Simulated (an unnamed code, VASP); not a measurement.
## One calculation of BN, two programs

Contents of INCAR:

```
PREC = Accurate ; ENCUT = 520
EDIFF = 1E-6 ; ISMEAR = 0
SIGMA = 0.05 ; LREAL = F
LASPH = T ; NELM = 80
ALGO = Normal ; ISIF = 2
LWAVE = F ; LCHARG = F
NBANDS = 16
```

File KPOINTS:

```
regular mesh
0
Gamma
  12 12 4
```

POSCAR

```
BN
1.0
    2.3299450284      0.0000000000      0.0000000000
   -1.1649725142      2.0177915840      0.0000000000
    0.0000000000      0.0000000000      6.6976599785
B N
2 2
Direct
    0.3333333333      0.6666666667      0.2500000000
    0.6666666667      0.3333333333      0.7500000000
    0.3333333333      0.6666666667      0.7500000000
    0.6666666667      0.3333333333      0.2500000000
```

Input for the unnamed code:

```yaml
crystal:
  lattice:
    - [2.3299450284, 0.0, 0.0]
    - [-1.1649725142, 2.017791584, 0.0]
    - [0.0, 0.0, 6.6976599785]
  atoms:
    - { symbol: B, position: [0.3333333333, 0.6666666667, 0.25] }
    - { symbol: B, position: [0.6666666667, 0.3333333333, 0.75] }
    - { symbol: "N", position: [0.3333333333, 0.6666666667, 0.75] }
    - { symbol: "N", position: [0.6666666667, 0.3333333333, 0.25] }
basis:
  ecutwfc: 520.0
kpoints:
  mp_grid: { grid: [12, 12, 4] }
hamiltonian:
  xc: lda
  pseudopotentials: { kind: paw, paw: { folder: soft_1 } }
scf:
  occupations: { method: gaussian, width: 0.05 }
output:
  forces: true
  stress: true
  eigenvalues: true
```

Alike in both runs: task single point; functional LDA; k mesh 12 × 12 × 4; occupations gaussian, width 0.05 eV; no spin polarisation.

```csv
,VASP,unnamed code
version,VASP 6.6.1,unnamed code
potentials or method,"VASP PAW LDA potentials, release 64 (B, N), cutoff 520 eV","scalar-relativistic, plane waves, PAW"
valence electrons in the cell,16,16
```

```tsv
	VASP	unnamed code	unnamed code less VASP
gap on the k mesh at the Fermi level (eV)	4.39	4.41	+0.017
least direct gap on the mesh (eV)	5.02	5.02	+0.007
```

LDA's correlation is that of Perdew and Zunger in VASP and of Perdew and Wang (1992) in the unnamed code.

Cost of the runs:

- unnamed code: 1.1 s of wall time on 1 thread of an Intel Xeon 6975P-C (Granite Rapids), started by `dft run input.yaml --threads 1 --pin off --max-ram 2048MiB --backend cpu --events-out ev --progress --plain --runs-dir out`.

Each time is that of a single run on a shared host, so it is rough. A run may also have computed things that aren't shown. The unnamed code was a development build.
